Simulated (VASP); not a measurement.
# MgTe (F-43m) in VASP: equation of state with PBE

Aim: the equation of state of MgTe with PBE.

All numbers are computed with VASP 6.6.1; they aren't measurements. Logs are shortened: lines on timing, memory, paths and dates and some standing lists are left out, and cuts for length are marked.

## (1) The cell of the first run

It takes space group F-43m (No. 216, cubic). Conventional cell: a = 6.464 Å, b = 6.464 Å, c = 6.464 Å, α = 90.00°, β = 90.00°, γ = 90.00°. Te (site symmetry -43m) has 4 Mg at 2.80 Å within 3.7 Å. Mg (site symmetry -43m) has 4 Te at 2.80 Å within 3.7 Å.

## (2) Equation of state, PBE

POSCAR.step1 reads:

```
MgTe
1.0
    0.0000000000      3.1319752745      3.1319752745
    3.1319752745      0.0000000000      3.1319752745
    3.1319752745      3.1319752745      0.0000000000
Te Mg
1 1
Direct
    0.2500000000      0.2500000000      0.2500000000
    0.0000000000      0.0000000000      0.0000000000
```

POSCAR.step2 reads:

```
MgTe
1.0
    0.0000000000      3.1660211513      3.1660211513
    3.1660211513      0.0000000000      3.1660211513
    3.1660211513      3.1660211513      0.0000000000
Te Mg
1 1
Direct
    0.2500000000      0.2500000000      0.2500000000
    0.0000000000      0.0000000000      0.0000000000
```

POSCAR.step3 reads:

```
MgTe
1.0
    0.0000000000      3.1993501390      3.1993501390
    3.1993501390      0.0000000000      3.1993501390
    3.1993501390      3.1993501390      0.0000000000
Te Mg
1 1
Direct
    0.2500000000      0.2500000000      0.2500000000
    0.0000000000      0.0000000000      0.0000000000
```

POSCAR.step4 reads:

```
MgTe
1.0
    0.0000000000      3.2319988239      3.2319988239
    3.2319988239      0.0000000000      3.2319988239
    3.2319988239      3.2319988239      0.0000000000
Te Mg
1 1
Direct
    0.2500000000      0.2500000000      0.2500000000
    0.0000000000      0.0000000000      0.0000000000
```

POSCAR.step5 reads:

```
MgTe
1.0
    0.0000000000      3.2640008935      3.2640008935
    3.2640008935      0.0000000000      3.2640008935
    3.2640008935      3.2640008935      0.0000000000
Te Mg
1 1
Direct
    0.2500000000      0.2500000000      0.2500000000
    0.0000000000      0.0000000000      0.0000000000
```

POSCAR.step6 reads:

```
MgTe
1.0
    0.0000000000      3.2953874429      3.2953874429
    3.2953874429      0.0000000000      3.2953874429
    3.2953874429      3.2953874429      0.0000000000
Te Mg
1 1
Direct
    0.2500000000      0.2500000000      0.2500000000
    0.0000000000      0.0000000000      0.0000000000
```

POSCAR.step7 reads:

```
MgTe
1.0
    0.0000000000      3.3261872416      3.3261872416
    3.3261872416      0.0000000000      3.3261872416
    3.3261872416      3.3261872416      0.0000000000
Te Mg
1 1
Direct
    0.2500000000      0.2500000000      0.2500000000
    0.0000000000      0.0000000000      0.0000000000
```

INCAR reads:

```
ALGO = Normal ; EDIFF = 1E-7
EFERMI = MIDGAP ; ENCUT = 690
GGA = PE ; GGA_COMPAT = False
ISIF = 2 ; ISMEAR = 0
LASPH = True ; LCHARG = False
LREAL = False ; LWAVE = False
NELM = 120 ; NSW = 0
PREC = Accurate ; SIGMA = 0.03
```

KPOINTS reads:

```
k-points
0
Gamma
  6 6 6
```

Potentials or basis: VASP PAW PBE potentials, release 64 (Te_GW, Mg_sv_GW).

The run is started by

```bash
> cat potpaw_PBE.64/Te_GW/POTCAR potpaw_PBE.64/Mg_sv_GW/POTCAR > POTCAR
> cp POSCAR.step1 POSCAR
> mpirun -np 1 vasp_std > vasp.out
> cp POSCAR.step2 POSCAR
> mpirun -np 1 vasp_std > vasp.out
> cp POSCAR.step3 POSCAR
> mpirun -np 1 vasp_std > vasp.out
> cp POSCAR.step4 POSCAR
> mpirun -np 1 vasp_std > vasp.out
> cp POSCAR.step5 POSCAR
> mpirun -np 1 vasp_std > vasp.out
> cp POSCAR.step6 POSCAR
> mpirun -np 1 vasp_std > vasp.out
> cp POSCAR.step7 POSCAR
> mpirun -np 1 vasp_std > vasp.out
```

OUTCAR:

```text
EDIFF = 1E-7
   EFERMI = MIDGAP
   ENCUT = 690
   GGA = PE
   ISIF = 2
   ISMEAR = 0
   LASPH = True
   LREAL = False
   NELM = 120
   NSW = 0
   PREC = Accurate

 Found     16 irreducible k-points:

 Following reciprocal coordinates:
            Coordinates               Weight
  0.000000  0.000000  0.000000      1.000000
  0.166667  0.000000  0.000000      8.000000
  0.333333  0.000000  0.000000      8.000000
  0.500000  0.000000  0.000000      4.000000
  0.166667  0.166667  0.000000      6.000000
  0.333333  0.166667  0.000000     24.000000
   k-points           NKPTS =     16   k-points in BZ     NKDIM =     16   number of bands    NBANDS=     12
   number of dos      NEDOS =    301   number of ions     NIONS =      2
   total plane-waves  NPLWV =  64000
   dimension x,y,z NGX =    40 NGY =   40 NGZ =   40
   dimension x,y,z NGXF=    80 NGYF=   80 NGZF=   80
   ions per type =               1   1
   NGX,Y,Z   is equivalent  to a cutoff of  14.14, 14.14, 14.14 a.u.
   NGXF,Y,Z  is equivalent  to a cutoff of  28.27, 28.27, 28.27 a.u.
 SYSTEM =  unknown system
   PREC   = accura    normal or accurate (medium, high low for compatibility)
   ISTART =      0    job   : 0-new  1-cont  2-samecut
   ICHARG =      2    charge: 1-file 2-atom 10-const
   ISPIN  =      1    spin polarized calculation?
   LNONCOLLINEAR =      F non collinear calculations
   LSORBIT =      F    spin-orbit coupling
   LASPH  =      T    aspherical Exc in radial PAW
   ENCUT  =  690.0 eV  50.71 Ry    7.12 a.u.  10.07 10.07 10.07*2*pi/ulx,y,z
   NELM   =    120;   NELMIN=  2; NELMDL=  0     # of ELM steps
   EDIFF  = 0.1E-06   stopping-criterion for ELM
   LREAL  =      F    real-space projection
   EDIFFG = 0.1E-05   stopping-criterion for IOM
   NSW    =      0    number of steps for IOM
   IBRION =     -1    ionic relax: 0-MD 1-quasi-New 2-CG
   NFREE  =      0    steps in history (QN), initial steepest desc. (CG)
   ISIF   =      2    stress and relaxation
   ISYM   =      2    0-nonsym 1-usesym 2-fastsym
   POTIM  = 0.5000    time-step for ionic-motion
   TEBEG  =    0.0;   TEEND  =   0.0 temperature during run

   SCALEE = 1.0000    scale energy and forces
   PSTRESS=    0.0 pullay stress
   NELECT =      16.0000    total number of electrons
   NUPDOWN=      -1.0000    fix difference up-down
   EMIN   =  10.00;   EMAX   =-10.00  energy-range for DOS
   EFERMI =   0.00;   METHOD = MIDGAP
   ISMEAR =     0;   SIGMA  =   0.03  broadening in eV -4-tet -1-fermi 0-gaus
   EFERMI_NEDOS =   21; number of points for ismear=-14 and -15
   IALGO  =     38    algorithm
   IMIX   =      4    mixing-type and parameters
     AMIX     =   0.40;   BMIX     =  1.00
     AMIX_MAG =   1.60;   BMIX_MAG =  1.00
  volume/ion in A,a.u.               =      36.80       248.33
  Fermi-wavevector in a.u.,A,eV,Ry     =   0.984369  1.860189 13.183817  0.968983
  Thomas-Fermi vector in A             =   2.115597
   LORBIT       =      0    0 simple, 1 ext, 2 COOP (PROOUT), +10 PAW based schemes
   GGA     = PE    functional components
   LHFCALC =     F    Hartree Fock is set to
   AEXX    =    0.0000 exact exchange contribution
   IVDW    =     0    specifies the selected vdW correction
   LEPSILON=     F    determine dielectric tensor
   LRPA    =     F    only Hartree local field effects (RPA)

   CSHIFT  =0.1000    complex shift for real part using Kramers Kronig

   OMEGAMAX=  -1.0    maximum frequency
 non-spin polarized calculation
 Gauss-broadening in eV      SIGMA  =   0.03
  energy-cutoff  :      690.00
  volume of cell :       73.60
 maximum number of plane-waves:      3071
   NGX = 21   NGY = 21   NGZ = 21

 number of electron      16.0000015 magnetization

 Free energy of the ion-electron system (eV)
  ---------------------------------------------------
  ext. energy  EPLUGINS =         0.00000000
  ---------------------------------------------------
  free energy    TOTEN  =       -20.52297768 eV

  energy without entropy =      -20.52297768  energy(sigma->0) =      -20.52297768

 E-fermi :   2.4577     XC(G=0):  -7.6066

 val. band max:        1.4362935387   @ k =   0.0000   0.0000   0.0000
 cond. band min:       3.4791235836   @ k =   0.0000   0.0000   0.0000
 fundamental gap:      2.0428300450
 Fermi energy:         2.4577085612

 k-point     1 :       0.0000    0.0000    0.0000
  band No.  band energies     occupation
      1     -73.8139      2.00000
      2     -40.5720      2.00000
      3     -40.5720      2.00000
      4     -40.5720      2.00000
      5      -8.4702      2.00000
      6       1.4363      2.00000
      7       1.4363      2.00000
      8       1.4363      2.00000
      9       3.4791      0.00000
     10       6.7757      0.00000
     11       6.7757      0.00000
     12       6.7757      0.00000

 k-point     2 :       0.1667    0.0000    0.0000
  band No.  band energies     occupation
      1     -73.8137      2.00000
      2     -40.5718      2.00000
      3     -40.5718      2.00000
      4     -40.5718      2.00000
      5      -8.3631      2.00000
      6       0.3365      2.00000
      7       1.3312      2.00000
      8       1.3312      2.00000
      9       4.3622      0.00000
     10       6.7478      0.00000
     11       7.0136      0.00000
     12       7.0136      0.00000

 k-point     3 :       0.3333    0.0000    0.0000
  band No.  band energies     occupation
      1     -73.8137      2.00000
      2     -40.5721      2.00000
      3     -40.5718      2.00000
      4     -40.5718      2.00000
      5      -8.1261      2.00000
      6      -0.9591      2.00000
      7       1.1456      2.00000
      8       1.1456      2.00000
      9       4.5483      0.00000
     10       7.0405      0.00000
     11       7.0405      0.00000
     12       7.9556      0.00000

 k-point     4 :       0.5000    0.0000    0.0000
  band No.  band energies     occupation
      1     -73.8138      2.00000
      2     -40.5724      2.00000
      3     -40.5718      2.00000
      4     -40.5718      2.00000
      5      -7.9933      2.00000
      6      -1.4750      2.00000
      7       1.0625      2.00000
      8       1.0625      2.00000
      9       4.4327      0.00000
     10       6.8991      0.00000
     11       6.8991      0.00000
     12       8.5827      0.00000

 k-point     5 :       0.1667    0.1667    0.0000
  band No.  band energies     occupation
      1     -73.8137      2.00000
      2     -40.5718      2.00000
      3     -40.5718      2.00000
      4     -40.5717      2.00000
      5      -8.3273      2.00000
      6       0.3297      2.00000
      7       1.1156      2.00000
      8       1.1156      2.00000
      9       4.8067      0.00000
     10       5.9736      0.00000
     11       7.4854      0.00000
     12       7.4854      0.00000

 k-point     6 :       0.3333    0.1667    0.0000
  band No.  band energies     occupation
      1     -73.8137      2.00000
      2     -40.5720      2.00000
      3     -40.5719      2.00000
      4     -40.5718      2.00000
      5      -8.1316      2.00000
      6      -0.6385      2.00000
      7       0.8184      2.00000
      8       0.8950      2.00000
      9       5.2218      0.00000
     10       6.1181      0.00000
     11       7.2709      0.00000
     12       7.8420      0.00000

 [... further k-points ...]

------------------------ aborting loop because EDIFF is reached ----------------------------------------

  FORCE on cell =-STRESS in cart. coord.  units (eV):
  Direction    XX          YY          ZZ          XY          YZ          ZX
  --------------------------------------------------------------------------------------
  -------------------------------------------------------------------------------------
  Total       -0.9767223     -0.9767223     -0.9767223      0.0000000      0.0000000      0.0000000
  in kB      -21.2623669    -21.2623669    -21.2623669      0.0000000      0.0000000      0.0000000
  external PRESSURE =     -21.2623669 kB  Pullay stress =       0.0000000 kB

 VOLUME and BASIS-vectors are now :
 -----------------------------------------------------------------------------
  energy-cutoff  :      690.00
  volume of cell :       73.60
      direct lattice vectors                 reciprocal lattice vectors
     0.000000000  3.326187242  3.326187242    -0.150322265  0.150322265  0.150322265
     3.326187242  0.000000000  3.326187242     0.150322265 -0.150322265  0.150322265
     3.326187242  3.326187242  0.000000000     0.150322265  0.150322265 -0.150322265

 POSITION                                       TOTAL-FORCE (eV/Angst)
 -----------------------------------------------------------------------------------
      1.66309      1.66309      1.66309        -0.000000      0.000000      0.000000
      0.00000      0.00000      0.00000         0.000000     -0.000000     -0.000000
 -----------------------------------------------------------------------------------
    total drift:                                0.000000      0.000000      0.000000

  FREE ENERGIE OF THE ION-ELECTRON SYSTEM (eV)
  ---------------------------------------------------
  free  energy   TOTEN  =       -20.5229776808 eV

  energy  without entropy=      -20.5229776808  energy(sigma->0) =      -20.52297768
```

Wall time 80 s (1 thread of AMD EPYC 9R45 (Zen 5), shared host); peak memory 0.22 GiB.

What came out:

```
Equilibrium volume                      : 34.52 Å³/atom
Bulk modulus                            : 34 GPa
Pressure derivative of the bulk modulus : 4.2
```

Energy against volume, from the lowest point:
```csv
volume (Å³/atom),energy (meV/atom)
30.722,53.83
31.735,27.27
32.748,10.37
33.761,1.59
34.774,0.00
35.787,4.42
36.799,14.02
```

Caveat: spin-orbit coupling is left out, which moves the levels of the heavy elements.
